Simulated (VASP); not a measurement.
# TiO2 (P4_2/mnm) in VASP: a series of runs

The runs below take TiO2 through single point, with LDA.

Program: VASP 6.6.1. These are calculated values, not measurements. Logs are shortened: lines on timing, memory, paths and dates and some standing lists are left out, and cuts for length are marked.

**The experiment to reproduce.**

From “Shallow Valence Band of Rutile GeO2 and P-type Doping”, 2020, arxiv:2011.08928, for a bulk crystal of TiO2 at 1.6 K: band gap 3.03 eV (direct).

The runs below are set against these values where they give the same quantity.

### 1 The cell of the first run

It takes space group P4_2/mnm (No. 136, tetragonal). The conventional cell has a = 4.527 Å, b = 4.527 Å, c = 2.957 Å, α = 90.00°, β = 90.00°, γ = 90.00°. Within 2.6 Å of Ti (site symmetry mmm) lie 6 O at 1.94 to 1.95 Å. Within 2.6 Å of O (site symmetry m2m) lie 3 Ti at 1.94 to 1.95 Å and 1 O at 2.51 Å.

### 2 Single point, LDA

Contents of INCAR:

```
ALGO = Normal ; EDIFF = 1E-6
ENCUT = 600 ; GGA_COMPAT = False
ISIF = 2 ; ISMEAR = 1
LASPH = True ; LCHARG = False
LREAL = False ; LWAVE = False
NBANDS = 33 ; NELM = 120
PREC = Accurate ; SIGMA = 0.01
```

Contents of KPOINTS:

```
k-points
0
Gamma
  4 4 6
```

Contents of POSCAR:

```
TiO2
1.0
    4.5272356415      0.0000000000      0.0000000000
    0.0000000000      4.5272356415      0.0000000000
    0.0000000000      0.0000000000      2.9574000000
Ti O
2 4
Direct
    0.0000000000      0.0000000000      0.0000000000
    0.5000000000      0.5000000000      0.5000000000
    0.3043071213      0.3043071213      0.0000000000
    0.1956928787      0.8043071213      0.5000000000
    0.6956928787      0.6956928787      0.0000000000
    0.8043071213      0.1956928787      0.5000000000
```

Potentials or basis: VASP PAW LDA potentials, release 64 (Ti_sv, O).

Run with:

```sh
> cat potpaw_LDA.64/Ti_sv/POTCAR potpaw_LDA.64/O/POTCAR > POTCAR
> mpirun -np 1 vasp_std > vasp.out
```

OUTCAR:

```text
EDIFF = 1E-6
   ENCUT = 600
   ISIF = 2
   ISMEAR = 1
   LASPH = True
   LREAL = False
   NELM = 120
   PREC = Accurate

 ion  position               nearest neighbor table
   1  0.000  0.000  0.000-   4 1.94   6 1.94   4 1.94   6 1.94   5 1.95   3 1.95
   2  0.500  0.500  0.500-   3 1.94   5 1.94   3 1.94   5 1.94   4 1.95   6 1.95
   3  0.304  0.304  0.000-   2 1.94   2 1.94   1 1.95
   4  0.196  0.804  0.500-   1 1.94   1 1.94   2 1.95
   5  0.696  0.696  0.000-   2 1.94   2 1.94   1 1.95
   6  0.804  0.196  0.500-   1 1.94   1 1.94   2 1.95

  LATTYP: Found a simple tetragonal cell.
 ALAT       =     4.5272356415
 C/A-ratio  =     0.6532463150

  Lattice vectors:

 A1 = (   4.5272356415,   0.0000000000,   0.0000000000)
 A2 = (   0.0000000000,   4.5272356415,   0.0000000000)
 A3 = (   0.0000000000,   0.0000000000,   2.9574000000)

Analysis of symmetry for initial positions (statically):
=====================================================================
 Subroutine PRICEL returns:
 Original cell was already a primitive cell.

 Routine SETGRP: Setting up the symmetry group for a
 simple tetragonal supercell.

 Subroutine GETGRP returns: Found 16 space group operations
 (whereof  8 operations were pure point group operations)
 out of a pool of 16 trial point group operations.

The static configuration has the point symmetry D_2h.
 The point group associated with its full space group is D_4h.

Analysis of symmetry for dynamics (positions and initial velocities):
=====================================================================
 Subroutine PRICEL returns:
 Original cell was already a primitive cell.

 Routine SETGRP: Setting up the symmetry group for a
 simple tetragonal supercell.

 Subroutine GETGRP returns: Found 16 space group operations
 (whereof  8 operations were pure point group operations)
 out of a pool of 16 trial point group operations.

The dynamic configuration has the point symmetry D_2h.
 The point group associated with its full space group is D_4h.

 Subroutine INISYM returns: Found 16 space group operations
 (whereof  8 operations are pure point group operations),
 and found     1 'primitive' translations

----------------------------------------------------------------------------------------

                                     Primitive cell

  volume of cell :      60.6145

  direct lattice vectors                    reciprocal lattice vectors
     4.527235641  0.000000000  0.000000000     0.220885344  0.000000000  0.000000000
     0.000000000  4.527235641  0.000000000     0.000000000  0.220885344  0.000000000
     0.000000000  0.000000000  2.957400000     0.000000000  0.000000000  0.338134848

  length of vectors
     4.527235641  4.527235641  2.957400000     0.220885344  0.220885344  0.338134848

  position of ions in fractional coordinates (direct lattice)
     0.000000000  0.000000000  0.000000000
     0.500000000  0.500000000  0.500000000
     0.304307121  0.304307121  0.000000000
     0.195692879  0.804307121  0.500000000
     0.695692879  0.695692879  0.000000000
     0.804307121  0.195692879  0.500000000

  ion indices of the primitive-cell ions
   primitive index   ion index
                 1           1
                 2           2
                 3           3
                 4           4
                 5           5
                 6           6

----------------------------------------------------------------------------------------

 KPOINTS: k-points

Automatic generation of k-mesh.
 Grid dimensions read from file:
 generate k-points for:    4    4    6

 Generating k-lattice:

  Cartesian coordinates                     Fractional coordinates (reciprocal lattice)
     0.055221336  0.000000000  0.000000000     0.250000000  0.000000000  0.000000000
     0.000000000  0.055221336  0.000000000     0.000000000  0.250000000  0.000000000
     0.000000000  0.000000000  0.056355808     0.000000000  0.000000000  0.166666667

  Length of vectors
     0.055221336  0.055221336  0.056355808

  Shift w.r.t. Gamma in fractional coordinates (k-lattice)
     0.000000000  0.000000000  0.000000000

 Subroutine IBZKPT returns following result:
 ===========================================

 Found     24 irreducible k-points:

 Following reciprocal coordinates:
            Coordinates               Weight
  0.000000  0.000000  0.000000      1.000000
  0.250000  0.000000  0.000000      4.000000
  0.500000  0.000000  0.000000      2.000000
  0.250000  0.250000  0.000000      4.000000
  0.500000  0.250000  0.000000      4.000000
  0.500000  0.500000  0.000000      1.000000
[... 16 lines left out ...]
  0.500000  0.250000  0.500000      4.000000
  0.500000  0.500000  0.500000      1.000000
   k-points           NKPTS =     24   k-points in BZ     NKDIM =     24   number of bands    NBANDS=     33
   number of dos      NEDOS =    301   number of ions     NIONS =      6
   total plane-waves  NPLWV =  31104
   dimension x,y,z NGX =    36 NGY =   36 NGZ =   24
   dimension x,y,z NGXF=    72 NGYF=   72 NGZF=   48
   ions per type =               2   4
   NGX,Y,Z   is equivalent  to a cutoff of  13.22, 13.22, 13.49 a.u.
   NGXF,Y,Z  is equivalent  to a cutoff of  26.44, 26.44, 26.98 a.u.
 SYSTEM =  unknown system
   PREC   = accura    normal or accurate (medium, high low for compatibility)
   ISTART =      0    job   : 0-new  1-cont  2-samecut
   ICHARG =      2    charge: 1-file 2-atom 10-const
   ISPIN  =      1    spin polarized calculation?
   LNONCOLLINEAR =      F non collinear calculations
   LSORBIT =      F    spin-orbit coupling
   LASPH  =      T    aspherical Exc in radial PAW
   ENCUT  =  600.0 eV  44.10 Ry    6.64 a.u.   9.04  9.04  5.91*2*pi/ulx,y,z
   NELM   =    120;   NELMIN=  2; NELMDL= -5     # of ELM steps
   EDIFF  = 0.1E-05   stopping-criterion for ELM
   LREAL  =      F    real-space projection
   EDIFFG = 0.1E-04   stopping-criterion for IOM
   NSW    =      0    number of steps for IOM
   IBRION =     -1    ionic relax: 0-MD 1-quasi-New 2-CG
   NFREE  =      0    steps in history (QN), initial steepest desc. (CG)
   ISIF   =      2    stress and relaxation
   ISYM   =      2    0-nonsym 1-usesym 2-fastsym
   POTIM  = 0.5000    time-step for ionic-motion
   TEBEG  =    0.0;   TEEND  =   0.0 temperature during run
   PSTRESS=    0.0 pullay stress
   NELECT =      48.0000    total number of electrons
   NUPDOWN=      -1.0000    fix difference up-down
   EMIN   =  10.00;   EMAX   =-10.00  energy-range for DOS
   EFERMI =   0.00;   METHOD = LEGACY
   ISMEAR =     1;   SIGMA  =   0.01  broadening in eV -4-tet -1-fermi 0-gaus
   EFERMI_NEDOS =   21; number of points for ismear=-14 and -15
   IALGO  =     38    algorithm
   IMIX   =      4    mixing-type and parameters
     AMIX     =   0.40;   BMIX     =  1.00
     AMIX_MAG =   1.60;   BMIX_MAG =  1.00
  volume/ion in A,a.u.               =      10.10        68.17
  Fermi-wavevector in a.u.,A,eV,Ry     =   1.514595  2.862169 31.211733  2.293998
  Thomas-Fermi vector in A             =   2.624231
   LORBIT       =      0    0 simple, 1 ext, 2 COOP (PROOUT), +10 PAW based schemes
   GGA     = CA    functional components
   LHFCALC =     F    Hartree Fock is set to
   AEXX    =    0.0000 exact exchange contribution
   IVDW    =     0    specifies the selected vdW correction
   LEPSILON=     F    determine dielectric tensor
   LRPA    =     F    only Hartree local field effects (RPA)
 non-spin polarized calculation
 Methfessel and Paxton  Order N= 1 SIGMA  =   0.01
  energy-cutoff  :      600.00
  volume of cell :       60.61
 maximum number of plane-waves:      2060
   NGX = 19   NGY = 19   NGZ = 11

 number of electron      47.9999994 magnetization

 Free energy of the ion-electron system (eV)
  ---------------------------------------------------
  ext. energy  EPLUGINS =         0.00000000
  ---------------------------------------------------
  free energy    TOTEN  =       -58.77619748 eV

  energy without entropy =      -58.77619748  energy(sigma->0) =      -58.77619748

 E-fermi :   5.0041     XC(G=0): -12.1535

 val. band max:        4.9230556527   @ k =   0.0000   0.0000   0.0000
 cond. band min:       6.7249596587   @ k =   0.0000   0.0000   0.0000
 fundamental gap:      1.8019040060
 Fermi energy:         5.0040591341

 k-point     1 :       0.0000    0.0000    0.0000
  band No.  band energies     occupation
      1     -51.2275      2.00000
      2     -51.2052      2.00000
      3     -27.9675      2.00000
      4     -27.9675      2.00000
      5     -27.7754      2.00000
      6     -27.7754      2.00000
[... 25 lines left out ...]
     32      11.7101      0.00000
     33      11.7118      0.00000

 k-point     2 :       0.2500    0.0000    0.0000
  band No.  band energies     occupation
      1     -51.2242      2.00000
      2     -51.2084      2.00000
      3     -27.9439      2.00000
      4     -27.9415      2.00000
      5     -27.8045      2.00000
      6     -27.8020      2.00000
[... 25 lines left out ...]
     32      11.4961      0.00000
     33      11.5369      0.00000

 k-point     3 :       0.5000    0.0000    0.0000
  band No.  band energies     occupation
      1     -51.2163      2.00000
      2     -51.2163      2.00000
      3     -27.8969      2.00000
      4     -27.8969      2.00000
      5     -27.8520      2.00000
      6     -27.8520      2.00000
[... 25 lines left out ...]
     32      11.3008      0.00000
     33      11.3035      0.00000

 k-point     4 :       0.2500    0.2500    0.0000
  band No.  band energies     occupation
      1     -51.2219      2.00000
      2     -51.2107      2.00000
      3     -27.9759      2.00000
      4     -27.8978      2.00000
      5     -27.8511      2.00000
      6     -27.7705      2.00000
[... 25 lines left out ...]
     32      11.3012      0.00000
     33      11.7060      0.00000

 k-point     5 :       0.5000    0.2500    0.0000
  band No.  band energies     occupation
      1     -51.2163      2.00000
      2     -51.2163      2.00000
      3     -27.9536      2.00000
      4     -27.9536      2.00000
      5     -27.7957      2.00000
      6     -27.7957      2.00000
[... 604 lines left out ...]
 k-point    22 :       0.2500    0.2500    0.5000
  band No.  band energies     occupation
      1     -51.1719      2.00000
      2     -51.1719      2.00000
      3     -28.2257      2.00000
      4     -28.2140      2.00000
      5     -27.8140      2.00000
      6     -27.7987      2.00000
[... 25 lines left out ...]
     32      11.0469      0.00000
     33      11.0499      0.00000

 k-point    23 :       0.5000    0.2500    0.5000
  band No.  band energies     occupation
      1     -51.1718      2.00000
      2     -51.1718      2.00000
      3     -28.2197      2.00000
      4     -28.2197      2.00000
      5     -27.8072      2.00000
      6     -27.8072      2.00000
[... 25 lines left out ...]
     32      10.3320      0.00000
     33      11.8838      0.00000

 k-point    24 :       0.5000    0.5000    0.5000
  band No.  band energies     occupation
      1     -51.1718      2.00000
      2     -51.1718      2.00000
      3     -28.2116      2.00000
      4     -28.2116      2.00000
      5     -27.8156      2.00000
      6     -27.8156      2.00000
[... 25 lines left out ...]
     32      11.0378      0.00000
     33      11.0956      0.00000

------------------------ aborting loop because EDIFF is reached ----------------------------------------

  FORCE on cell =-STRESS in cart. coord.  units (eV):
  Direction    XX          YY          ZZ          XY          YZ          ZX
  --------------------------------------------------------------------------------------
  -------------------------------------------------------------------------------------
  Total        0.2926417      0.2926417     -1.5862860     -0.0000000      0.0000000      0.0000000
  in kB        7.7351827      7.7351827    -41.9291265     -0.0000000      0.0000000      0.0000000
  external PRESSURE =      -8.8195871 kB  Pullay stress =       0.0000000 kB

 VOLUME and BASIS-vectors are now :
 -----------------------------------------------------------------------------
  energy-cutoff  :      600.00
  volume of cell :       60.61
      direct lattice vectors                 reciprocal lattice vectors
     4.527235641  0.000000000  0.000000000     0.220885344  0.000000000  0.000000000
     0.000000000  4.527235641  0.000000000     0.000000000  0.220885344  0.000000000
     0.000000000  0.000000000  2.957400000     0.000000000  0.000000000  0.338134848

 POSITION                                       TOTAL-FORCE (eV/Angst)
 -----------------------------------------------------------------------------------
      0.00000      0.00000      0.00000         0.000000      0.000000      0.000000
      2.26362      2.26362      1.47870         0.000000      0.000000      0.000000
      1.37767      1.37767      0.00000        -0.021834     -0.021834      0.000000
      0.88595      3.64129      1.47870         0.021834     -0.021834      0.000000
      3.14957      3.14957      0.00000         0.021834      0.021834     -0.000000
      3.64129      0.88595      1.47870        -0.021834      0.021834     -0.000000
 -----------------------------------------------------------------------------------
    total drift:                                0.000000      0.000000      0.000000

  FREE ENERGIE OF THE ION-ELECTRON SYSTEM (eV)
  ---------------------------------------------------
  free  energy   TOTEN  =       -58.7761974816 eV

  energy  without entropy=      -58.7761974816  energy(sigma->0) =      -58.77619748
```

Wall time 39 s (1 thread of Intel Xeon 8259CL, shared host); peak memory 0.18 GiB.

What came out:

* Free energy: -58.7762 eV
* Pressure: -0.9 GPa
* Largest force: 0.031 eV/Å
* Band gap on the k mesh: 1.80 eV

Forces in eV/Å, atoms in the order of the input:
```
Ti   0.000  0.000  0.000
Ti   0.000  0.000  0.000
O   -0.022 -0.022  0.000
O    0.022 -0.022  0.000
O    0.022  0.022  0.000
O   -0.022  0.022  0.000
```

Stress tensor (GPa, compression positive):
```
 0.77  0.00  0.00
 0.00  0.77  0.00
 0.00  0.00 -4.19
```

### 3 Single point, LDA

Contents of INCAR:

```
PREC     = Accurate       # precision mode
ENCUT    = 600            # plane-wave cutoff, eV
EDIFF    = 1E-6           # SCF threshold, eV
ISMEAR   = 1              # smearing method
SIGMA    = 0.01           # smearing width, eV
LREAL    = F              # projectors in reciprocal space
LASPH    = T              # aspherical terms in the spheres
NELM     = 120            # most SCF steps
ALGO     = Normal         # electronic algorithm
ISIF     = 2              # what is computed and relaxed
LWAVE    = F              # write WAVECAR
LCHARG   = F              # write CHGCAR
NBANDS   = 33             # bands
GGA_COMPAT= F
```

Contents of KPOINTS:

```
regular mesh
0
Gamma
  4 4 6
```

Contents of POSCAR:

```
TiO2
1.0
    4.5272356469      0.0000000000      0.0000000000
    0.0000000000      4.5272356469      0.0000000000
    0.0000000000      0.0000000000      2.9574000000
Ti O
2 4
Direct
    0.0000000000      0.0000000000      0.0000000000
    0.5000000000      0.5000000000      0.5000000000
    0.3043071215      0.3043071215      0.0000000000
    0.1956928785      0.8043071215      0.5000000000
    0.6956928785      0.6956928785      0.0000000000
    0.8043071215      0.1956928785      0.5000000000
```

Potentials or basis: VASP PAW LDA potentials, release 64 (Ti_sv, O).

Run with:

```sh
> cat potpaw_LDA.64/Ti_sv/POTCAR potpaw_LDA.64/O/POTCAR > POTCAR
> mpirun -np 1 vasp_std > vasp.out
```

Wall time 46 s (1 thread of Intel Xeon 8259CL, shared host); peak memory 0.18 GiB.

Results (log left out):

```yaml
Free_energy: -58.7762 eV
Pressure: -0.9 GPa
Largest_force: 0.031 eV/Å
Band_gap_on_the_k_mesh: 1.80 eV
```

Forces in eV/Å, atoms in the order of the input:
```
Ti   0.000  0.000  0.000
Ti   0.000  0.000  0.000
O   -0.022 -0.022  0.000
O    0.022 -0.022  0.000
O    0.022  0.022  0.000
O   -0.022  0.022  0.000
```

Stress tensor (GPa, compression positive):
```
 0.77  0.00  0.00
 0.00  0.77  0.00
 0.00  0.00 -4.19
```

Levels at points of the mesh, in eV from the valence-band top:
```
           k point  band 21  band 22  band 23  band 24  band 25  band 26  band 27  band 28
(0.00, 0.00, 0.00)    -0.77    -0.47    -0.47     0.00     1.80     2.12     2.32     2.43
(0.50, 0.00, 0.00)    -1.81    -1.81    -0.80    -0.80     2.52     2.52     3.03     3.03
(0.50, 0.50, 0.00)    -1.42    -1.42    -1.09    -1.09     1.86     1.86     2.46     2.46
(0.00, 0.00, 0.50)    -2.64    -2.64    -1.47    -1.47     3.02     3.02     3.08     3.08
(0.50, 0.00, 0.50)    -2.15    -2.15    -1.12    -1.12     1.83     1.83     3.11     3.11
(0.50, 0.50, 0.50)    -1.41    -1.41    -0.68    -0.68     2.58     2.58     3.13     3.13
```

### 4 Single point, LDA

This run uses another cell than the first one, of 10.39 Å³/atom.

Contents of INCAR:

```
PREC = Accurate
ENCUT = 600
EDIFF = 1E-6
ISMEAR = 1
SIGMA = 0.01
LREAL = False
LASPH = True
NELM = 120
ALGO = Normal
ISIF = 2
LWAVE = False
LCHARG = False
GGA = CA
NBANDS = 33
GGA_COMPAT = False
```

KPOINTS is that of step 3.

Contents of POSCAR:

```
TiO2
1.0
    4.5922000000      0.0000000000      0.0000000000
    0.0000000000      4.5922000000      0.0000000000
    0.0000000000      0.0000000000      2.9574000000
Ti O
2 4
Direct
    0.0000000000      0.0000000000      0.0000000000
    0.5000000000      0.5000000000      0.5000000000
    0.3049600000      0.3049600000      0.0000000000
    0.1950400000      0.8049600000      0.5000000000
    0.6950400000      0.6950400000      0.0000000000
    0.8049600000      0.1950400000      0.5000000000
```

Run with:

```sh
> cat potpaw_LDA.64/Ti_sv/POTCAR potpaw_LDA.64/O/POTCAR > POTCAR
> mpirun -np 1 vasp_std > vasp.out
```

Wall time 75 s (1 thread of Intel Xeon 8259CL, shared host); peak memory 0.19 GiB.

The run converged. Its results:

* Free energy: -58.7504 eV
* Pressure: -7.1 GPa
* Band gap on the k mesh: 1.78 eV

Stress tensor (GPa, compression positive):
```
-6.24  0.00  0.00
 0.00 -6.24  0.00
 0.00  0.00 -8.90
```

Levels at points of the mesh, in eV from the valence-band top:
| k point | band 22 | band 23 | band 24 | band 25 | band 26 | band 27 |
| --- | --- | --- | --- | --- | --- | --- |
| (0.00, 0.00, 0.00) | -0.45 | -0.45 | 0.00 | 1.78 | 2.08 | 2.33 |
| (0.50, 0.00, 0.00) | -1.66 | -0.76 | -0.76 | 2.47 | 2.47 | 2.96 |
| (0.50, 0.50, 0.00) | -1.31 | -1.07 | -1.07 | 1.83 | 1.83 | 2.45 |
| (0.00, 0.00, 0.50) | -2.44 | -1.44 | -1.44 | 2.92 | 2.92 | 3.10 |
| (0.50, 0.00, 0.50) | -2.08 | -1.05 | -1.05 | 1.81 | 1.81 | 3.13 |
| (0.50, 0.50, 0.50) | -1.31 | -0.68 | -0.68 | 2.52 | 2.52 | 3.15 |

Caveat: the cell stands under tension. A k mesh can miss the band edges.

[end of part 1 of 2]
